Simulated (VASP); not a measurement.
# ScInSbP3 (P4/mmm) in VASP: a series of runs, part 2 of 2

VASP 6.6.1.

## Step 4: Single point, PBE

This run uses another cell than the first one, of 24.01 Å³/atom.

File INCAR:

```
SYSTEM = ScInSbP3
PREC     = Accurate       ! precision mode
ENCUT    = 520            ! plane-wave cutoff, eV
EDIFF    = 1E-7           ! SCF threshold, eV
ISMEAR   = 0              ! smearing method
SIGMA    = 0.1            ! smearing width, eV
LREAL    = .False.        ! projectors in reciprocal space
LASPH    = .True.         ! aspherical terms in the spheres
NELM     = 100            ! most SCF steps
ALGO     = Fast           ! electronic algorithm
ISIF     = 2              ! what is computed and relaxed
LWAVE    = .False.        ! write WAVECAR
LCHARG   = .False.        ! write CHGCAR
GGA      = PE             ! functional
NBANDS   = 31             ! bands
```

File KPOINTS:

```
regular mesh
0
Gamma
  8 8 8
  0 0 0
```

File POSCAR:

```
ScInSbP3
1.0
    5.0001157126      0.0000000000      0.0000000000
    0.0000000000      5.0001157126      0.0000000000
    0.0000000000      0.0000000000      5.7614240873
Sc In Sb P
1 1 1 3
Direct
    0.0000000000      0.0000000000      0.0000000000
    0.5000000000      0.5000000000      0.5000000000
    0.0000000000      0.0000000000      0.5000000000
    0.0000000000      0.5000000000      0.0000000000
    0.5000000000      0.0000000000      0.0000000000
    0.5000000000      0.5000000000      0.0000000000
```

Started as:

```console
$ cat potpaw_PBE.64/Sc_sv/POTCAR potpaw_PBE.64/In_d/POTCAR potpaw_PBE.64/Sb/POTCAR potpaw_PBE.64/P/POTCAR > POTCAR
$ mpirun -np 1 vasp_std > vasp.out
```

Run time: 9.6 min. Hardware: 1 thread of Oxide Virtual Turin-like, shared host; peak memory 0.48 GiB.

Results (log left out):

- Free energy: -28.9432 eV
- Pressure: 0.1 GPa
- Band gap on the k mesh: zero (bands 22 and 23 overlap by 1.45 eV)

Stress tensor (GPa, compression positive):
```
0.09 0.00 0.00
0.00 0.09 0.00
0.00 0.00 0.00
```

Levels at points of the mesh, in eV from the Fermi level:
```tsv
k point	band 19	band 20	band 21	band 22	band 23	band 24	band 25	band 26
(0.00, 0.00, 0.00)	-1.10	-0.76	-0.27	0.30	0.30	0.96	1.48	1.48
(0.50, 0.00, 0.00)	-1.91	-0.19	0.28	0.54	0.68	0.86	1.51	1.69
(0.50, 0.50, 0.00)	-1.86	-1.84	-1.84	-0.99	-0.31	0.36	0.36	0.41
(0.00, 0.00, 0.50)	-1.37	-0.58	-0.53	-0.37	-0.37	0.98	1.86	2.77
(0.50, 0.00, 0.50)	-1.39	-1.11	-0.66	-0.24	0.52	0.70	1.71	2.66
(0.50, 0.50, 0.50)	-1.25	-0.31	0.30	0.42	0.42	0.76	0.76	1.02
```

Caveat: spin-orbit coupling is left out, which moves the levels of the heavy elements.

## Step 5: Relaxation of cell and atoms, PBE

This run uses another cell than the first one, of 24.43 Å³/atom.

File INCAR:

```
SYSTEM = ScInSbP3
PREC     = Accurate       ! precision mode
ENCUT    = 600            ! plane-wave cutoff, eV
EDIFF    = 1E-6           ! SCF threshold, eV
ISMEAR   = 0              ! smearing method
SIGMA    = 0.1            ! smearing width, eV
LREAL    = .False.        ! projectors in reciprocal space
LASPH    = .True.         ! aspherical terms in the spheres
NELM     = 80             ! most SCF steps
ALGO     = Normal         ! electronic algorithm
ISIF     = 3              ! what is computed and relaxed
LWAVE    = .False.        ! write WAVECAR
LCHARG   = .False.        ! write CHGCAR
GGA      = PE             ! functional
IBRION   = 2              ! ionic algorithm
NSW      = 90             ! ionic steps
EDIFFG   = -0.04          ! ionic threshold
```

File KPOINTS:

```
Automatic mesh
0
Gamma
  4 4 4
  0 0 0
```

POSCAR, as its differences from that of step 4:

```diff
@@ -2,5 +2,5 @@
 1.0
-    5.0001157126      0.0000000000      0.0000000000
-    0.0000000000      5.0001157126      0.0000000000
-    0.0000000000      0.0000000000      5.7614240873
+    4.9947501600      0.0000000000      0.0000000000
+    0.0000000000      4.9947501600      0.0000000000
+    0.0000000000      0.0000000000      5.8762637800
 Sc In Sb P
```

Started as:

```console
$ cat potpaw_PBE.64/Sc_sv/POTCAR potpaw_PBE.64/In_d/POTCAR potpaw_PBE.64/Sb/POTCAR potpaw_PBE.64/P/POTCAR > POTCAR
$ mpirun -np 1 vasp_std > vasp.out
```

Run time: 3 min. Hardware: 1 thread of Oxide Virtual Turin-like, shared host; peak memory 0.31 GiB.

It converged, with:

* Free energy: -28.7693 eV
* Relaxed volume: 23.89 Å³/atom
* Relaxed cell: a = 4.958 Å, b = 4.958 Å, c = 5.831 Å, α = 90.00°, β = 90.00°, γ = 90.00°
* Space group after relaxing (to 0.1 Å): P4/mmm (No. 123)
* Energy gained by relaxing: 2.1 meV/atom
* Ionic steps: 3
* Pressure after relaxing: 0.0 GPa
* Band gap on the k mesh: zero (bands 22 and 23 overlap by 0.87 eV)

Stress tensor (GPa, compression positive):
```
 0.11  0.00  0.00
 0.00  0.11  0.00
 0.00  0.00 -0.22
```

Step by step:
```tsv
step	energy change (eV)	largest force (eV/Å)	pressure (GPa)	volume (Å³)
1	0.0000	0.0000	-1.20	146.60
2	-0.0121	0.0000	0.24	142.75
3	-0.0125	0.0000	0.00	143.33
```

Final structure:
```
Sc In Sb P
1.0
     4.95779    0.00000    0.00000
     0.00000    4.95779    0.00000
     0.00000    0.00000    5.83137
Sc In Sb P
1 1 1 3
Direct
  0.00000 0.00000 0.00000
  0.50000 0.50000 0.50000
  0.00000 0.00000 0.50000
  0.00000 0.50000 0.00000
  0.50000 0.00000 0.00000
  0.50000 0.50000 0.00000
```

Levels at points of the mesh, in eV from the Fermi level:
```csv
k point,band 19,band 20,band 21,band 22,band 23,band 24,band 25,band 26
"(0.00, 0.00, 0.00)",-1.20,-0.86,-0.40,0.14,0.14,0.70,1.33,1.33
"(0.50, 0.00, 0.00)",-2.04,-0.32,0.15,0.32,0.57,0.77,1.45,1.55
"(0.50, 0.50, 0.00)",-2.06,-1.99,-1.99,-1.07,-0.56,0.13,0.13,0.24
"(0.00, 0.00, 0.50)",-1.42,-0.83,-0.67,-0.52,-0.52,0.72,1.64,2.59
"(0.50, 0.00, 0.50)",-1.52,-1.17,-0.68,-0.61,0.34,0.46,1.64,2.35
"(0.50, 0.50, 0.50)",-1.33,-0.55,0.13,0.17,0.17,0.50,0.50,0.58
```

Caveat: spin-orbit coupling is left out, which moves the levels of the heavy elements.

## Step 6: Single point, PBE, collinear spin

File INCAR:

```
SYSTEM = ScInSbP3
PREC = Accurate
ENCUT = 520
EDIFF = 1E-7
ISMEAR = 0
SIGMA = 0.1
LREAL = .FALSE.
LASPH = .TRUE.
NELM = 150
ALGO = Normal
ISIF = 2
LWAVE = .FALSE.
LCHARG = .FALSE.
ISPIN = 2
MAGMOM = 1 0 0 0 0 0
LORBIT = 11
LMAXMIX = 4
GGA = PE
NBANDS = 35
```

File KPOINTS:

```
regular mesh
0
G
  4 4 4
  0 0 0
```

POSCAR, as its differences from that of step 5:

```diff
@@ -2,5 +2,5 @@
 1.0
-    4.9947501600      0.0000000000      0.0000000000
-    0.0000000000      4.9947501600      0.0000000000
-    0.0000000000      0.0000000000      5.8762637800
+    4.9658671769      0.0000000000      0.0000000000
+    0.0000000000      4.9658671769      0.0000000000
+    0.0000000000      0.0000000000      5.8169928725
 Sc In Sb P
```

Potentials or basis: VASP PAW PBE potentials, release 64 (Sc_sv, In_d, Sb, P).

Started as:

```console
$ cat potpaw_PBE.64/Sc_sv/POTCAR potpaw_PBE.64/In_d/POTCAR potpaw_PBE.64/Sb/POTCAR potpaw_PBE.64/P/POTCAR > POTCAR
$ mpirun -np 1 vasp_std > vasp.out
```

Run time: 3.9 min. Hardware: 1 thread of Oxide Virtual Turin-like, shared host; peak memory 0.38 GiB.

Results (log left out):

```
Free energy                                           : -28.7685 eV
Pressure                                              : -0.1 GPa
Band gap on the k mesh                                : zero (filled and empty bands overlap)
Net moment                                            : 0.00 μB per cell
Valence electrons inside the program's atomic spheres : Sc 9.65; In 11.21; Sb 2.37; P 2.49, 2.32 (each value once)
```

Stress tensor (GPa, compression positive):
```
-0.14  0.00  0.00
 0.00 -0.14  0.00
 0.00  0.00 -0.04
```

Levels at points of the mesh, in eV from the Fermi level:
Spin up:
| k point | band 19 | band 20 | band 21 | band 22 | band 23 | band 24 | band 25 | band 26 |
| --- | --- | --- | --- | --- | --- | --- | --- | --- |
| (0.00, 0.00, 0.00) | -1.21 | -0.87 | -0.40 | 0.14 | 0.14 | 0.71 | 1.33 | 1.33 |
| (0.50, 0.00, 0.00) | -2.05 | -0.33 | 0.14 | 0.31 | 0.57 | 0.76 | 1.44 | 1.55 |
| (0.50, 0.50, 0.00) | -2.05 | -1.98 | -1.98 | -1.07 | -0.55 | 0.11 | 0.11 | 0.23 |
| (0.00, 0.00, 0.50) | -1.43 | -0.80 | -0.68 | -0.53 | -0.53 | 0.73 | 1.63 | 2.60 |
| (0.50, 0.00, 0.50) | -1.53 | -1.18 | -0.69 | -0.58 | 0.33 | 0.45 | 1.63 | 2.38 |
| (0.50, 0.50, 0.50) | -1.34 | -0.55 | 0.12 | 0.16 | 0.16 | 0.53 | 0.53 | 0.62 |
Spin down:
| k point | band 19 | band 20 | band 21 | band 22 | band 23 | band 24 | band 25 | band 26 |
| --- | --- | --- | --- | --- | --- | --- | --- | --- |
| (0.00, 0.00, 0.00) | -1.21 | -0.87 | -0.40 | 0.14 | 0.14 | 0.71 | 1.33 | 1.33 |
| (0.50, 0.00, 0.00) | -2.05 | -0.33 | 0.14 | 0.31 | 0.57 | 0.76 | 1.44 | 1.55 |
| (0.50, 0.50, 0.00) | -2.05 | -1.98 | -1.98 | -1.07 | -0.55 | 0.11 | 0.11 | 0.23 |
| (0.00, 0.00, 0.50) | -1.43 | -0.80 | -0.68 | -0.53 | -0.53 | 0.73 | 1.63 | 2.60 |
| (0.50, 0.00, 0.50) | -1.53 | -1.18 | -0.69 | -0.58 | 0.33 | 0.45 | 1.63 | 2.38 |
| (0.50, 0.50, 0.50) | -1.34 | -0.55 | 0.12 | 0.16 | 0.16 | 0.53 | 0.53 | 0.62 |

Caveat: spin-orbit coupling is left out, which moves the levels of the heavy elements.

## Step 7: Overview

| task | spin | cell | k mesh | cutoff (eV) | gap on the mesh (eV) | pressure (GPa) |
| --- | --- | --- | --- | --- | --- | --- |
| single point | off | a = 4.966, b = 4.966, c = 5.817 Å, 6 atoms | 4 × 4 × 4 | 520 | none | -0.1 |
| single point | off | a = 4.995, b = 4.995, c = 5.876 Å, 6 atoms | 4 × 4 × 4 | 520 | none | -1.2 |
| single point | off | a = 5.000, b = 5.000, c = 5.761 Å, 6 atoms | 8 × 8 × 8 | 520 | none | 0.1 |
| relaxation of cell and atoms | off | relaxed from a = 4.995, b = 4.995, c = 5.876 Å, 6 atoms | 4 × 4 × 4 | 600 | none | 0.0 |
| single point | collinear | a = 4.966, b = 4.966, c = 5.817 Å, 6 atoms | 4 × 4 × 4 | 520 | none | -0.1 |

Alike in all rows: level PBE; potentials or basis VASP PAW PBE potentials, release 64 (Sc_sv, In_d, Sb, P); smearing gaussian 0.1 eV.

Caveats: spin-orbit coupling is left out, which moves the levels of the heavy elements.

Absolute energies hang on the potentials; compare differences alone.
